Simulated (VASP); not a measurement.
Input of a VASP 6.6.1 run:

INCAR

```
SYSTEM = CaF2
ALGO = Normal
EDIFF = 1E-8
ENCUT = 600
GGA = PS
GGA_COMPAT = .FALSE.
IBRION = 6
ISIF = 3
ISMEAR = 1
LASPH = .TRUE.
LCHARG = .TRUE.
LREAL = .FALSE.
LWAVE = .FALSE.
NBANDS = 19
NELM = 120
NFREE = 2
NSW = 1
POTIM = 0.015
PREC = Accurate
SIGMA = 0.05
```

File KPOINTS:

```
k-points
0
G
  8 8 8
  0 0 0
```

File POSCAR:

```
CaF2
1.0
    0.0000000000      2.7310000000      2.7310000000
    2.7310000000      0.0000000000      2.7310000000
    2.7310000000      2.7310000000      0.0000000000
Ca F
1 2
Direct
    0.0000000000      0.0000000000      0.0000000000
    0.2500000000      0.2500000000      0.2500000000
    0.7500000000      0.7500000000      0.7500000000
```

Potentials or basis: VASP PAW PBE potentials, release 64 (Ca_sv, F).

Run with:

```console
$ cat potpaw_PBE.64/Ca_sv/POTCAR potpaw_PBE.64/F/POTCAR > POTCAR
$ mpirun -np 1 vasp_std > vasp.out
```

Q: Estimate the elastic constants C11, C12, C44.

A: 155, 40, 31 GPa.

Q: Estimate the Voigt bulk modulus.

A: 79 GPa.

Q: Predict the highest phonon frequency at Γ, LO-TO splitting left out.

A: 309 cm⁻¹.

Phonon frequencies in cm⁻¹ (negative: imaginary):
```
              q point                    frequencies
(0.000, 0.000, 0.000)  0 0 0 241 241 241 309 309 309
```

Note on the elastic constants: the cell is under a tension of 1.7 GPa (a pressure of −1.7 GPa), the mean of the first three numbers on OUTCAR's first "in kB" line. With IBRION = 6, VASP's tables follow a convention in which the nine constants of the upper-left block (C11, C12, …, C33) lack the cell's pressure, while stability, moduli and sound speeds follow from the slopes of stress against strain, which include it. So 1.7 GPa was taken from those nine, and the others, such as C44, are unchanged. That makes C11 155 GPa in place of 157, and the Voigt bulk modulus 79 GPa in place of 80.

Caveat: the cell is under stress, which shifts elastic constants; the PAW data sets were made with another functional, which shifts forces and pressure a little.

Run time: the PBEsol elastic-constant run behind this (3 atoms in its input) took 18 min (wall time) on one MPI rank of virtual AMD Turin. The host was shared, so the time is rough.
